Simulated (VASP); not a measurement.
# CmGe2 (P6/mmm) in VASP: a series of runs

Runs on CmGe2. Level: PBEsol. Tasks: single point.

Everything below comes from runs of VASP 6.6.1. Logs are shortened: lines on timing, memory, paths and dates and some standing lists are left out, and cuts for length are marked.

## (1) The cell of the first run

The structure is hexagonal, space group P6/mmm (No. 191). The conventional cell has a = 4.342 Å, b = 4.342 Å, c = 3.871 Å, α = 90.00°, β = 90.00°, γ = 120.00°. Cm (site symmetry 6/mmm) has 12 Ge at 3.17 Å and 8 Cm at 3.87 to 4.34 Å within 4.4 Å. Ge (site symmetry -6m2) has 3 Ge at 2.51 Å and 6 Cm at 3.17 Å within 3.3 Å.

## (2) Single point, PBEsol, collinear spin

File INCAR:

```
SYSTEM = CmGe2
ALGO = Normal
EDIFF = 1E-6
ENCUT = 520
GGA = PS
ISIF = 2
ISMEAR = 0
ISPIN = 2
LASPH = .True.
LCHARG = .True.
LELF = .True.
LMAXMIX = 6
LORBIT = 11
LREAL = .False.
LVHAR = .True.
LWAVE = .False.
MAGMOM = 7.29 0 0
NBANDS = 34
NELM = 150
PREC = Accurate
SIGMA = 0.05
```

File KPOINTS:

```
k-points
0
Gamma
  8 8 8
  0 0 0
```

File POSCAR:

```
CmGe2
1.0
    4.3420362156      0.0000000000      0.0000000000
   -2.1710181078      3.7603136668      0.0000000000
    0.0000000000      0.0000000000      3.8707761476
Cm Ge
1 2
Direct
    0.0000000000      0.0000000000      0.0000000000
    0.3333333333      0.6666666667      0.5000000000
    0.6666666667      0.3333333333      0.5000000000
```

Potentials or basis: VASP PAW PBE potentials, release 64 (Cm, Ge_d).

Command:

```
cat potpaw_PBE.64/Cm/POTCAR potpaw_PBE.64/Ge_d/POTCAR > POTCAR
mpirun -np 1 vasp_std > vasp.out
```

OUTCAR:

```text
SYSTEM = CmGe2
   EDIFF = 1E-6
   ENCUT = 520
   GGA = PS
   ISIF = 2
   ISMEAR = 0
   ISPIN = 2
   LASPH = .True.
   LORBIT = 11
   LREAL = .False.
   NELM = 150
   PREC = Accurate

 ion  position               nearest neighbor table
   1  0.000  0.000  0.000-   2 3.17   3 3.17   2 3.17   3 3.17   2 3.17   2 3.17   3 3.17   3 3.17
                             3 3.17   3 3.17   2 3.17   2 3.17
   2  0.333  0.667  0.500-   3 2.51   3 2.51   3 2.51   1 3.17   1 3.17   1 3.17   1 3.17   1 3.17
                             1 3.17
   3  0.667  0.333  0.500-   2 2.51   2 2.51   2 2.51   1 3.17   1 3.17   1 3.17   1 3.17   1 3.17
                             1 3.17

  LATTYP: Found a hexagonal cell.
 ALAT       =     4.3420362156
 C/A-ratio  =     0.8914656524

  Lattice vectors:

 A1 = (   4.3420362156,   0.0000000000,   0.0000000000)
 A2 = (  -2.1710181078,   3.7603136668,   0.0000000000)
 A3 = (   0.0000000000,   0.0000000000,   3.8707761476)

Analysis of symmetry for initial positions (statically):
=====================================================================
 Subroutine PRICEL returns:
 Original cell was already a primitive cell.

 Routine SETGRP: Setting up the symmetry group for a
 hexagonal supercell.

 Subroutine GETGRP returns: Found 24 space group operations
 (whereof 24 operations were pure point group operations)
 out of a pool of 24 trial point group operations.

The static configuration has the point symmetry D_6h.

Analysis of symmetry for dynamics (positions and initial velocities):
=====================================================================
 Subroutine PRICEL returns:
 Original cell was already a primitive cell.

 Routine SETGRP: Setting up the symmetry group for a
 hexagonal supercell.

 Subroutine GETGRP returns: Found 24 space group operations
 (whereof 24 operations were pure point group operations)
 out of a pool of 24 trial point group operations.

The dynamic configuration has the point symmetry D_6h.

Analysis of structural, dynamic, and magnetic symmetry:
=====================================================================
 Subroutine PRICEL returns:
 Original cell was already a primitive cell.

 Routine SETGRP: Setting up the symmetry group for a
 hexagonal supercell.

 Subroutine GETGRP returns: Found 24 space group operations
 (whereof 24 operations were pure point group operations)
 out of a pool of 24 trial point group operations.

The overall configuration has the point symmetry D_6h.

 Subroutine INISYM returns: Found 24 space group operations
 (whereof 24 operations are pure point group operations),
 and found     1 'primitive' translations

----------------------------------------------------------------------------------------

                                     Primitive cell

  volume of cell :      63.1998

  direct lattice vectors                    reciprocal lattice vectors
     4.342036216  0.000000000  0.000000000     0.230306693  0.132967631  0.000000000
    -2.171018108  3.760313667  0.000000000     0.000000000  0.265935262  0.000000000
     0.000000000  0.000000000  3.870776148     0.000000000  0.000000000  0.258346120

  length of vectors
     4.342036216  4.342036216  3.870776148     0.265935262  0.265935262  0.258346120

  position of ions in fractional coordinates (direct lattice)
     0.000000000  0.000000000  0.000000000
     0.333333333  0.666666667  0.500000000
     0.666666667  0.333333333  0.500000000

  ion indices of the primitive-cell ions
   primitive index   ion index
                 1           1
                 2           2
                 3           3

----------------------------------------------------------------------------------------

 KPOINTS: k-points

Automatic generation of k-mesh.
 Grid dimensions read from file:
 generate k-points for:    8    8    8

 Generating k-lattice:

  Cartesian coordinates                     Fractional coordinates (reciprocal lattice)
     0.028788337  0.016620954  0.000000000     0.125000000  0.000000000  0.000000000
     0.000000000  0.033241908  0.000000000     0.000000000  0.125000000  0.000000000
     0.000000000  0.000000000  0.032293265     0.000000000  0.000000000  0.125000000

  Length of vectors
     0.033241908  0.033241908  0.032293265

  Shift w.r.t. Gamma in fractional coordinates (k-lattice)
     0.000000000  0.000000000  0.000000000

 Subroutine IBZKPT returns following result:
 ===========================================

 Found     50 irreducible k-points:

 Following reciprocal coordinates:
            Coordinates               Weight
  0.000000  0.000000  0.000000      1.000000
  0.125000  0.000000  0.000000      6.000000
  0.250000  0.000000  0.000000      6.000000
  0.375000  0.000000  0.000000      6.000000
  0.500000  0.000000  0.000000      3.000000
  0.125000  0.125000  0.000000      6.000000
[... 16 lines left out ...]
  0.250000  0.000000  0.250000     12.000000
  0.375000  0.000000  0.250000     12.000000
[... 26 lines left out ...]
   ISYM   =      2    0-nonsym 1-usesym 2-fastsym
   POTIM  = 0.5000    time-step for ionic-motion
   TEBEG  =    0.0;   TEEND  =   0.0 temperature during run
   PSTRESS=    0.0 pullay stress
   NELECT =      46.0000    total number of electrons
   NUPDOWN=      -1.0000    fix difference up-down
   EMIN   =  10.00;   EMAX   =-10.00  energy-range for DOS
   EFERMI =   0.00;   METHOD = LEGACY
   ISMEAR =     0;   SIGMA  =   0.05  broadening in eV -4-tet -1-fermi 0-gaus
   EFERMI_NEDOS =   21; number of points for ismear=-14 and -15
   IALGO  =     38    algorithm
   IMIX   =      4    mixing-type and parameters
     AMIX     =   0.40;   BMIX     =  1.00
     AMIX_MAG =   1.60;   BMIX_MAG =  1.00
  volume/ion in A,a.u.               =      21.07       142.16
  Fermi-wavevector in a.u.,A,eV,Ry     =   1.472614  2.782837 29.505484  2.168592
  Thomas-Fermi vector in A             =   2.587607
   LORBIT       =     11    0 simple, 1 ext, 2 COOP (PROOUT), +10 PAW based schemes
   GGA     = PS    functional components
   LHFCALC =     F    Hartree Fock is set to
   AEXX    =    0.0000 exact exchange contribution
   IVDW    =     0    specifies the selected vdW correction
   LEPSILON=     F    determine dielectric tensor
   LRPA    =     F    only Hartree local field effects (RPA)
 spin polarized calculation
 Gauss-broadening in eV      SIGMA  =   0.05
  energy-cutoff  :      520.00
  volume of cell :       63.20
 maximum number of plane-waves:      1718
   NGX = 17   NGY = 17   NGZ = 15

 number of electron      46.0000030 magnetization       6.8440718

 Free energy of the ion-electron system (eV)
  ---------------------------------------------------
  ext. energy  EPLUGINS =         0.00000000
  ---------------------------------------------------
  free energy    TOTEN  =       -29.38087753 eV

  energy without entropy =      -29.37726077  energy(sigma->0) =      -29.37906915

 E-fermi :   8.7071     XC(G=0): -11.6256

 val. band max:        8.7008148107   @ k =   0.1250   0.1250   0.2500
 cond. band min:       8.7133998781   @ k =   0.3750   0.2500   0.0000
 fundamental gap:      0.0125850674
 Fermi energy:         8.7071176802

 spin component 1

 k-point     1 :       0.0000    0.0000    0.0000
  band No.  band energies     occupation
      1     -43.2763      1.00000
      2     -15.8194      1.00000
      3     -15.8194      1.00000
      4     -15.7665      1.00000
      5     -15.7408      1.00000
      6     -15.7408      1.00000
[... 26 lines left out ...]
     33      13.3490      0.00000
     34      13.3490      0.00000
[... 820 lines left out ...]
      4     -15.7724      1.00000
      5     -15.7586      1.00000
      6     -15.7301      1.00000
[... 26 lines left out ...]
     33      15.3023      0.00000
     34      15.5746      0.00000

 [... further k-points ...]

 spin component 2

 k-point     1 :       0.0000    0.0000    0.0000
  band No.  band energies     occupation
      1     -39.6904      1.00000
      2     -15.8243      1.00000
      3     -15.8243      1.00000
      4     -15.7753      1.00000
      5     -15.7471      1.00000
      6     -15.7471      1.00000
[... 26 lines left out ...]
     33      14.0506      0.00000
     34      14.2765      0.00000
[... 820 lines left out ...]
      4     -15.7796      1.00000
      5     -15.7612      1.00000
      6     -15.7330      1.00000
[... 26 lines left out ...]
     33      15.7269      0.00000
     34      16.2095      0.00000

 [... further k-points ...]
[... 5 lines left out ...]
  --------------------------------------------------------------------------------------
  -------------------------------------------------------------------------------------
  Total       -0.0188098     -0.0188098     -0.1672844      0.0000000      0.0000000      0.0000000
  in kB       -0.4768466     -0.4768466     -4.2408263      0.0000000      0.0000000      0.0000000
  external PRESSURE =      -1.7315065 kB  Pullay stress =       0.0000000 kB

 VOLUME and BASIS-vectors are now :
 -----------------------------------------------------------------------------
  energy-cutoff  :      520.00
  volume of cell :       63.20
      direct lattice vectors                 reciprocal lattice vectors
     4.342036216  0.000000000  0.000000000     0.230306693  0.132967631  0.000000000
    -2.171018108  3.760313667  0.000000000     0.000000000  0.265935262  0.000000000
     0.000000000  0.000000000  3.870776148     0.000000000  0.000000000  0.258346120

 POSITION                                       TOTAL-FORCE (eV/Angst)
 -----------------------------------------------------------------------------------
      0.00000      0.00000      0.00000        -0.000000      0.000000      0.000000
     -0.00000      2.50688      1.93539         0.000000     -0.000000      0.000000
      2.17102      1.25344      1.93539        -0.000000     -0.000000      0.000000
 -----------------------------------------------------------------------------------
    total drift:                                0.000000      0.000000     -0.000000

  FREE ENERGIE OF THE ION-ELECTRON SYSTEM (eV)
  ---------------------------------------------------
  free  energy   TOTEN  =       -29.3808775335 eV

  energy  without entropy=      -29.3772607695  energy(sigma->0) =      -29.37906915

 total charge

# of ion       s       p       d       f       tot
--------------------------------------------------
    1        2.150   6.201   0.785   7.020  16.155
    2        1.169   1.205  10.041   0.000  12.415
    3        1.169   1.205  10.041   0.000  12.415
--------------------------------------------------
tot          4.489   8.611  20.866   7.020  40.985

 magnetization (x)

# of ion       s       p       d       f       tot
--------------------------------------------------
    1        0.018  -0.105   0.154   6.569   6.635
    2       -0.003  -0.033   0.004   0.000  -0.031
    3       -0.003  -0.033   0.004   0.000  -0.031
--------------------------------------------------
tot          0.012  -0.171   0.162   6.569   6.573
```

It took 29 min on 1 thread of AMD EPYC 7R43 (Zen 3), shared host; peak memory 0.32 GiB.

What came out:

```yaml
Free_energy: -29.3809 eV
Pressure: -0.2 GPa
Net_moment: 6.84 μB per cell
Site_moments: Cm +6.63; Ge -0.03 μB
Valence_electrons_inside_the_program's_atomic_spheres: Cm 16.16; Ge 12.41
```

Levels at points of the mesh, in eV from the Fermi level:
Spin up:
| k point | band 22 | band 23 | band 24 | band 25 | band 26 | band 27 | band 28 | band 29 | band 30 | band 31 |
| --- | --- | --- | --- | --- | --- | --- | --- | --- | --- | --- |
| (0.00, 0.00, 0.00) | -2.68 | -2.68 | -2.58 | -1.91 | -1.07 | -0.36 | 2.27 | 2.27 | 2.77 | 3.00 |
| (0.50, 0.00, 0.00) | -2.62 | -2.62 | -2.56 | -2.05 | -1.55 | 2.03 | 2.41 | 2.43 | 2.47 | 3.43 |
| (0.00, 0.00, 0.50) | -2.57 | -2.57 | -2.50 | -1.11 | -1.11 | -1.02 | -1.02 | 0.77 | 0.77 | 2.55 |
| (0.50, 0.00, 0.50) | -2.70 | -2.61 | -2.61 | -2.57 | -2.23 | 0.22 | 2.86 | 3.62 | 4.53 | 5.05 |
Spin down:
| k point | band 17 | band 18 | band 19 | band 20 | band 21 | band 22 | band 23 | band 24 |
| --- | --- | --- | --- | --- | --- | --- | --- | --- |
| (0.00, 0.00, 0.00) | -3.16 | -3.16 | -1.20 | -0.38 | 0.33 | 0.33 | 0.93 | 0.93 |
| (0.50, 0.00, 0.00) | -3.40 | -2.56 | -1.24 | 0.25 | 0.67 | 0.86 | 1.04 | 1.06 |
| (0.00, 0.00, 0.50) | -2.54 | -2.37 | -2.37 | -0.60 | -0.60 | 0.06 | 0.81 | 1.20 |
| (0.50, 0.00, 0.50) | -4.15 | -2.99 | -2.30 | -0.12 | 0.85 | 0.91 | 0.92 | 1.11 |

Caveat: the magnetic or orbital state may not be the lowest; the PAW data sets were made with another functional, which shifts forces and pressure a little; spin-orbit coupling is left out, which moves the levels of the heavy elements.

## (3) Single point, PBEsol, collinear spin

This run uses another cell than the first one, of 26.34 Å³/atom.

File INCAR:

```
SYSTEM = CmGe2
  PREC = Accurate
  ENCUT = 520
  EDIFF = 1E-7
  ISMEAR = 0
  SIGMA = 0.05
  LREAL = .FALSE.
  LASPH = .TRUE.
  NELM = 150
  ALGO = Normal
  ISIF = 2
  LWAVE = .FALSE.
  LCHARG = .FALSE.
  ISPIN = 2
  MAGMOM = 7 0 0
  LORBIT = 11
  LMAXMIX = 6
  GGA = PS
  NBANDS = 34
```

File KPOINTS:

```
Automatic mesh
0
G
  6 6 4
  0 0 0
```

File POSCAR:

```
CmGe2
1.0
    4.3843408575      0.0000000000      0.0000000000
   -2.1921704287      3.7969505614      0.0000000000
    0.0000000000      0.0000000000      4.7471979528
Cm Ge
1 2
Direct
    0.0000000000      0.0000000000      0.0000000000
    0.3333333333      0.6666666667      0.5000000000
    0.6666666667      0.3333333333      0.5000000000
```

Potentials or basis: VASP PAW PBE potentials, release 64 (Cm, Ge_d).

Command:

```
cat potpaw_PBE.64/Cm/POTCAR potpaw_PBE.64/Ge_d/POTCAR > POTCAR
mpirun -np 1 vasp_std > vasp.out
```

It took 10 min on 1 thread of AMD EPYC 7R43 (Zen 3), shared host; peak memory 0.28 GiB.

The run converged. Its results:

```
Free energy                                           : -28.5468 eV
Pressure                                              : -8.9 GPa
Net moment                                            : 6.89 μB per cell
Site moments                                          : Cm +6.67; Ge -0.04 μB
Valence electrons inside the program's atomic spheres : Cm 15.95; Ge 12.31
```

Stress tensor (GPa, compression positive):
```
 -6.41   0.00   0.00
  0.00  -6.41   0.00
  0.00   0.00 -13.89
```

Levels at points of the mesh, in eV from the Fermi level:
Spin up:
| k point | band 24 | band 25 | band 26 | band 27 | band 28 | band 29 | band 30 | band 31 |
| --- | --- | --- | --- | --- | --- | --- | --- | --- |
| (0.00, 0.00, 0.00) | -2.37 | -2.37 | -1.98 | -1.59 | 1.51 | 2.13 | 2.13 | 2.25 |
| (0.50, 0.00, 0.00) | -2.51 | -2.33 | -2.17 | 0.50 | 0.97 | 1.60 | 3.02 | 3.07 |
| (0.00, 0.00, 0.50) | -2.79 | -1.49 | -1.49 | -0.08 | -0.08 | 0.93 | 0.93 | 1.67 |
| (0.50, 0.00, 0.50) | -3.04 | -2.74 | -2.22 | -0.42 | 1.71 | 2.98 | 3.44 | 3.44 |
Spin down:
```csv
k point,band 18,band 19,band 20,band 21,band 22,band 23
"(0.00, 0.00, 0.00)",-2.28,-2.28,-0.93,0.30,0.30,0.57
"(0.50, 0.00, 0.00)",-2.09,-1.89,-0.21,0.49,0.59,0.69
"(0.00, 0.00, 0.50)",-2.01,-2.01,0.23,0.38,0.38,0.47
"(0.50, 0.00, 0.50)",-2.34,-2.09,-0.63,0.58,0.61,0.64
```

Caveat: the magnetic or orbital state may not be the lowest; the stress differs along the axes, from -14 to -6 GPa; the PAW data sets were made with another functional, which shifts forces and pressure a little; spin-orbit coupling is left out, which moves the levels of the heavy elements.

## (4) Single point, PBEsol, collinear spin

This run uses another cell than the first one, of 20.98 Å³/atom.

File INCAR:

```
SYSTEM = CmGe2
PREC     = Accurate       ! precision mode
ENCUT    = 520            ! plane-wave cutoff, eV
EDIFF    = 1E-6           ! SCF threshold, eV
ISMEAR   = 0              ! smearing method
SIGMA    = 0.05           ! smearing width, eV
LREAL    = .False.        ! projectors in reciprocal space
LASPH    = .True.         ! aspherical terms in the spheres
NELM     = 150            ! most SCF steps
ALGO     = Normal         ! electronic algorithm
ISIF     = 2              ! what is computed and relaxed
LWAVE    = .False.        ! write WAVECAR
LCHARG   = .False.        ! write CHGCAR
ISPIN    = 2              ! spin polarisation
MAGMOM   = 7.24 0 0       ! initial moments
LORBIT   = 11             ! projections on sites
LMAXMIX  = 6              ! l up to which the mixer works
GGA      = PS             ! functional
NBANDS   = 34             ! bands
```

File KPOINTS:

```
Automatic mesh
0
Gamma
  8 8 8
  0 0 0
```

File POSCAR:

```
CmGe2
1.0
    4.3362622244      0.0000000000      0.0000000000
   -2.1681311122      3.7553132438      0.0000000000
    0.0000000000      0.0000000000      3.8656288328
Cm Ge
1 2
Direct
    0.0000000000      0.0000000000      0.0000000000
    0.3333333333      0.6666666667      0.5000000000
    0.6666666667      0.3333333333      0.5000000000
```

Command:

```
cat potpaw_PBE.64/Cm/POTCAR potpaw_PBE.64/Ge_d/POTCAR > POTCAR
mpirun -np 1 vasp_std > vasp.out
```

Run time: 16 min. Hardware: 1 thread of AMD EPYC 7R43 (Zen 3), shared host; peak memory 0.3 GiB.

The run converged. Its results:

```
Free energy                                           : -29.3809 eV
Pressure                                              : 0.1 GPa
Net moment                                            : 6.84 μB per cell
Site moments                                          : Cm +6.63; Ge -0.03 μB
Valence electrons inside the program's atomic spheres : Cm 16.16; Ge 12.42
```

Stress tensor (GPa, compression positive):
```
 0.25  0.00  0.00
 0.00  0.25  0.00
 0.00  0.00 -0.24
```

Levels at points of the mesh, in eV from the Fermi level:
Spin up:
| k point | band 22 | band 23 | band 24 | band 25 | band 26 | band 27 | band 28 | band 29 | band 30 | band 31 |
| --- | --- | --- | --- | --- | --- | --- | --- | --- | --- | --- |
| (0.00, 0.00, 0.00) | -2.67 | -2.67 | -2.57 | -1.89 | -1.09 | -0.36 | 2.28 | 2.28 | 2.79 | 3.01 |
| (0.50, 0.00, 0.00) | -2.62 | -2.61 | -2.55 | -2.04 | -1.57 | 2.04 | 2.41 | 2.44 | 2.48 | 3.44 |
| (0.00, 0.00, 0.50) | -2.56 | -2.56 | -2.48 | -1.12 | -1.12 | -1.02 | -1.02 | 0.76 | 0.76 | 2.55 |
| (0.50, 0.00, 0.50) | -2.70 | -2.60 | -2.60 | -2.56 | -2.23 | 0.24 | 2.87 | 3.63 | 4.56 | 5.06 |
Spin down:
| k point | band 17 | band 18 | band 19 | band 20 | band 21 | band 22 | band 23 | band 24 |
| --- | --- | --- | --- | --- | --- | --- | --- | --- |
| (0.00, 0.00, 0.00) | -3.18 | -3.18 | -1.21 | -0.39 | 0.33 | 0.33 | 0.93 | 0.93 |
| (0.50, 0.00, 0.00) | -3.41 | -2.56 | -1.25 | 0.25 | 0.67 | 0.86 | 1.05 | 1.07 |
| (0.00, 0.00, 0.50) | -2.52 | -2.38 | -2.38 | -0.61 | -0.61 | 0.05 | 0.81 | 1.21 |
| (0.50, 0.00, 0.50) | -4.17 | -3.00 | -2.30 | -0.11 | 0.85 | 0.91 | 0.92 | 1.11 |

Caveat: the magnetic or orbital state may not be the lowest; the PAW data sets were made with another functional, which shifts forces and pressure a little; spin-orbit coupling is left out, which moves the levels of the heavy elements.

## (5) Overview

| cell | k mesh | gap on the mesh (eV) | pressure (GPa) | moment (μB) |
| --- | --- | --- | --- | --- |
| a = 4.342, b = 4.342, c = 3.871 Å, angles 90.0, 90.0, 120.0°, 3 atoms | 8 × 8 × 8 | none | -0.2 | 6.84 |
| a = 4.384, b = 4.384, c = 4.747 Å, angles 90.0, 90.0, 120.0°, 3 atoms | 6 × 6 × 4 | none | -8.9 | 6.89 |
| a = 4.336, b = 4.336, c = 3.866 Å, angles 90.0, 90.0, 120.0°, 3 atoms | 8 × 8 × 8 | none | 0.1 | 6.84 |

Alike in all rows: task single point; level PBEsol; potentials or basis VASP PAW PBE potentials, release 64 (Cm, Ge_d); spin collinear; cutoff (eV) 520; smearing gaussian 0.05 eV.

Caveats: the magnetic or orbital state may not be the lowest; the PAW data sets were made with another functional, which shifts forces and pressure a little; spin-orbit coupling is left out, which moves the levels of the heavy elements; the stress differs along the axes, from -14 to -6 GPa (at least some runs).

Absolute energies hang on the potentials; compare differences alone.

The gap in the log of VASP goes by the Fermi energy; the results here count the filled bands.